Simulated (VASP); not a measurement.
# MgO (Fm-3m) in VASP: vibrations by perturbation theory with PBE

Aim: the vibrations by perturbation theory of MgO with PBE.

Program: VASP 6.6.1. These are calculated values, not measurements. Logs are shortened: lines on timing, memory, paths and dates and some standing lists are left out, and cuts for length are marked.

### 1 The cell of the first run

It takes space group Fm-3m (No. 225, cubic). The conventional cell has a = 4.212 Å, b = 4.212 Å, c = 4.212 Å, α = 90.00°, β = 90.00°, γ = 90.00°. Within 2.8 Å of Mg (site symmetry m-3m) lie 6 O at 2.11 Å. O (site symmetry m-3m) has 6 Mg at 2.11 Å within 2.8 Å.

### 2 Vibrations by perturbation theory, PBE

The input, INCAR:

```
SYSTEM = MgO
ALGO = Normal
EDIFF = 1E-8
ENCUT = 600
GGA = PE
GGA_COMPAT = .FALSE.
IBRION = 8
ISIF = 2
ISMEAR = 0
LASPH = .TRUE.
LCHARG = .FALSE.
LEPSILON = .TRUE.
LREAL = .FALSE.
LWAVE = .FALSE.
NBANDS = 11
NELM = 120
NSW = 1
PREC = Accurate
SIGMA = 0.01
```

The input, KPOINTS:

```
k-points
0
G
  4 4 4
  0 0 0
```

The input, POSCAR:

```
MgO
1.0
    0.0000000000      2.1060000000      2.1060000000
    2.1060000000      0.0000000000      2.1060000000
    2.1060000000      2.1060000000      0.0000000000
Mg O
1 1
Direct
    0.0000000000      0.0000000000      0.0000000000
    0.5000000000      0.5000000000      0.5000000000
```

Potentials or basis: VASP PAW PBE potentials, release 64 (Mg, O).

Command:

```console
$ cat potpaw_PBE.64/Mg/POTCAR potpaw_PBE.64/O/POTCAR > POTCAR
$ mpirun -np 1 vasp_std > vasp.out
```

OUTCAR:

```text
SYSTEM = MgO
   EDIFF = 1E-8
   ENCUT = 600
   GGA = PE
   IBRION = 8
   ISIF = 2
   ISMEAR = 0
   LASPH = .TRUE.
   LEPSILON = .TRUE.
   LREAL = .FALSE.
   NELM = 120
   NSW = 1
   PREC = Accurate

 ion  position               nearest neighbor table
   1  0.000  0.000  0.000-   2 2.11   2 2.11   2 2.11   2 2.11   2 2.11   2 2.11
   2  0.500  0.500  0.500-   1 2.11   1 2.11   1 2.11   1 2.11   1 2.11   1 2.11

  LATTYP: Found a face centered cubic cell.
 ALAT       =     4.2120000000

  Lattice vectors:

 A1 = (   0.0000000000,   2.1060000000,   2.1060000000)
 A2 = (   2.1060000000,   0.0000000000,   2.1060000000)
 A3 = (   2.1060000000,   2.1060000000,   0.0000000000)

Analysis of symmetry for initial positions (statically):
=====================================================================
 Subroutine PRICEL returns:
 Original cell was already a primitive cell.

 Routine SETGRP: Setting up the symmetry group for a
 face centered cubic supercell.

 Subroutine GETGRP returns: Found 48 space group operations
 (whereof 48 operations were pure point group operations)
 out of a pool of 48 trial point group operations.

The static configuration has the point symmetry O_h .

Analysis of symmetry for dynamics (positions and initial velocities):
=====================================================================
 Subroutine PRICEL returns:
 Original cell was already a primitive cell.

 Routine SETGRP: Setting up the symmetry group for a
 face centered cubic supercell.

 Subroutine GETGRP returns: Found 48 space group operations
 (whereof 48 operations were pure point group operations)
 out of a pool of 48 trial point group operations.

The dynamic configuration has the point symmetry O_h .

 Subroutine INISYM returns: Found 48 space group operations
 (whereof 48 operations are pure point group operations),
 and found     1 'primitive' translations

----------------------------------------------------------------------------------------

                                     Primitive cell

  volume of cell :      18.6812

  direct lattice vectors                    reciprocal lattice vectors
     0.000000000  2.106000000  2.106000000    -0.237416904  0.237416904  0.237416904
     2.106000000  0.000000000  2.106000000     0.237416904 -0.237416904  0.237416904
     2.106000000  2.106000000  0.000000000     0.237416904  0.237416904 -0.237416904

  length of vectors
     2.978333762  2.978333762  2.978333762     0.411218140  0.411218140  0.411218140

  position of ions in fractional coordinates (direct lattice)
     0.000000000  0.000000000  0.000000000
     0.500000000  0.500000000  0.500000000

  ion indices of the primitive-cell ions
   primitive index   ion index
                 1           1
                 2           2

----------------------------------------------------------------------------------------

 KPOINTS: k-points

Automatic generation of k-mesh.
 Grid dimensions read from file:
 generate k-points for:    4    4    4

[... 242 lines left out ...]
 ------------------------------------------------------

 Free energy of the ion-electron system (eV)
  ---------------------------------------------------
  ---------------------------------------------------
  free energy    TOTEN  =        -0.13347446 eV

  energy without entropy =       -0.13347446

------------------------ aborting loop because EDIFF is reached ----------------------------------------

--------------------------------------- Ionic step        2  -------------------------------------------

------------------------ aborting loop because EDIFF is reached ----------------------------------------

--------------------------------------- Ionic step        3  -------------------------------------------

------------------------ aborting loop because EDIFF is reached ----------------------------------------

 PIEZOELECTRIC TENSOR FIELD DIRECTION 3  (e Angst)
 -----------------------------------------------------------------------------
     0.00004  0.00000  0.00000           ( -0.00000  0.00000 -0.00000)
     0.00000  0.00004 -0.00000           (  0.00000 -0.00000  0.00000)
     0.00000 -0.00000 -0.00032           ( -0.00000  0.00000 -0.00001)

 PIEZOELECTRIC TENSOR FIELD DIRECTION 3  (C/m^2)
 -----------------------------------------------------------------------------
     0.00003  0.00000  0.00000
     0.00000  0.00003 -0.00000
     0.00000 -0.00000 -0.00028

--------------------------------------- Ionic step        4  -------------------------------------------

------------------------ aborting loop because EDIFF is reached ----------------------------------------

[... ionic steps 5 to 6 ...]

--------------------------------------- Ionic step        7  -------------------------------------------

 Free energy of the ion-electron system (eV)
  ---------------------------------------------------
  ---------------------------------------------------
  free energy    TOTEN  =        -0.36056249 eV

  energy without entropy =       -0.36056249

------------------------ aborting loop because EDIFF is reached ----------------------------------------

 INTERNAL STRAIN TENSOR  FOR ION    2  DIRECTION 1   (eV/Angst):
 -----------------------------------------------------------------------------
    -0.00732 -0.00000  0.00000
     0.00000  0.00484 -0.00000
    -0.00000 -0.00000  0.00484

 MACROSCOPIC STATIC DIELECTRIC TENSOR (including local field effects in DFT)
 ------------------------------------------------------
           3.350223    -0.000000     0.000000
          -0.000000     3.350223     0.000000
          -0.000000     0.000000     3.350223
 ------------------------------------------------------

 PIEZOELECTRIC TENSOR (including local field effects)  for field in x, y, z        (e  Angst)
          XX          YY          ZZ          XY          YZ          ZX
  --------------------------------------------------------------------------------
  x     0.00000     0.00000     0.00000     0.00000     0.00000     0.00000
  y     0.00000     0.00000     0.00000     0.00000     0.00000     0.00000
  z     0.00000     0.00000     0.00000     0.00000     0.00000     0.00000

 PIEZOELECTRIC TENSOR (including local field effects)  for field in x, y, z        (C/m^2)
          XX          YY          ZZ          XY          YZ          ZX
  --------------------------------------------------------------------------------
  x     0.00000     0.00000     0.00000     0.00000     0.00000     0.00000
  y     0.00000     0.00000     0.00000     0.00000     0.00000     0.00000
  z     0.00000     0.00000     0.00000     0.00000     0.00000     0.00000

 BORN EFFECTIVE CHARGES (including local field effects) (in |e|, cummulative output)
 ---------------------------------------------------------------------------------
 ion    1
    1     2.01245     0.00000    -0.00000
    2     0.00000     2.01245     0.00000
    3    -0.00000    -0.00000     2.01245
 ion    2
    1    -2.01245    -0.00000     0.00000
    2    -0.00000    -2.01245    -0.00000
    3     0.00000     0.00000    -2.01245

 INTERNAL STRAIN TENSOR FOR ION    2 for displacements in x,y,z  (eV/Angst):
          X           Y           Z          XY          YZ          ZX
  --------------------------------------------------------------------------------
  x     0.00000     0.00000     0.00000     0.00000     0.00000     0.00000
  y     0.00000     0.00000     0.00000     0.00000     0.00000     0.00000
  z     0.00000     0.00000     0.00000     0.00000     0.00000     0.00000

 SECOND DERIVATIVES (NOT SYMMETRIZED)
 ------------------------------------
               1X          1Y          1Z          2X          2Y          2Z
  1X    -5.513980    0.000000    0.000000    5.513980    0.000000    0.000000
  1Y     0.000000   -5.513980    0.000000    0.000000    5.513980    0.000000
  1Z     0.000000    0.000000   -5.513980    0.000000    0.000000    5.513980
  2X     5.536101    0.000000    0.000000   -5.536101    0.000000    0.000000
  2Y     0.000000    5.536101    0.000000    0.000000   -5.536101    0.000000
  2Z     0.000000    0.000000    5.536101    0.000000    0.000000   -5.536101

 Eigenvectors and eigenvalues of the dynamical matrix
 ----------------------------------------------------

   1 f  =   11.832591 THz    74.346365 2PiTHz  394.692766 cm-1    48.935644 meV
             X         Y         Z           dx          dy          dz
      0.000000  0.000000  0.000000    -0.629297    0.000000    0.000000
      2.106000  2.106000  2.106000     0.777165    0.000000    0.000000
[... 21 lines left out ...]
   6 f/i=    0.011585 THz     0.072789 2PiTHz    0.386426 cm-1     0.047911 meV
             X         Y         Z           dx          dy          dz
      0.000000  0.000000  0.000000     0.000000    0.000000    0.777165
      2.106000  2.106000  2.106000     0.000000    0.000000    0.629297

--------------------------------------------------------------------------------------------------------

 MACROSCOPIC STATIC DIELECTRIC TENSOR IONIC CONTRIBUTION
 ------------------------------------------------------
           7.100285     0.000000    -0.000000
           0.000000     7.100285    -0.000000
          -0.000000    -0.000000     7.100285
 ------------------------------------------------------

 ELASTIC MODULI CONTR FROM IONIC RELAXATION (kBar)
 Direction    XX          YY          ZZ          XY          YZ          ZX
 --------------------------------------------------------------------------------
 XX           0.0000      0.0000      0.0000      0.0000      0.0000      0.0000
 YY           0.0000      0.0000      0.0000      0.0000      0.0000      0.0000
 ZZ           0.0000      0.0000      0.0000      0.0000      0.0000      0.0000
 XY           0.0000      0.0000      0.0000      0.0000      0.0000      0.0000
 YZ           0.0000      0.0000      0.0000      0.0000      0.0000      0.0000
 ZX           0.0000      0.0000      0.0000      0.0000      0.0000      0.0000
 --------------------------------------------------------------------------------

 PIEZOELECTRIC TENSOR IONIC CONTR  for field in x, y, z        (C/m^2)
          XX          YY          ZZ          XY          YZ          ZX
  --------------------------------------------------------------------------------
  x     0.00000     0.00000     0.00000     0.00000     0.00000     0.00000
  y     0.00000     0.00000     0.00000     0.00000     0.00000     0.00000
  z     0.00000     0.00000     0.00000     0.00000     0.00000     0.00000
```

Wall time 64 s (1 thread of Intel Xeon 8481C, shared host); peak memory 0.15 GiB.

Results:

| Quantity | Value |
| --- | --- |
| Electronic dielectric tensor (diagonal) | 3.35 |
| Born charges (mean of the diagonal) | Mg +2.01; O -2.01 e |
| Highest phonon frequency at Γ, LO-TO splitting left out | 395 cm⁻¹ |

Phonon frequencies in cm⁻¹ (negative: imaginary):
```tsv
q point	frequencies
(0.000, 0.000, 0.000)	0 0 0 395 395 395
```

Electronic dielectric tensor:
```
3.35 0.00 0.00
0.00 3.35 0.00
0.00 0.00 3.35
```

Born effective charge tensors (e):
atom 1, Mg
```
2.01 0.00 0.00
0.00 2.01 0.00
0.00 0.00 2.01
```
atom 2, O
```
-2.01  0.00  0.00
 0.00 -2.01  0.00
 0.00  0.00 -2.01
```

Caveat: the k points lie up to 0.65 Å⁻¹ apart; the cell stands under pressure or tension, which shifts response properties.
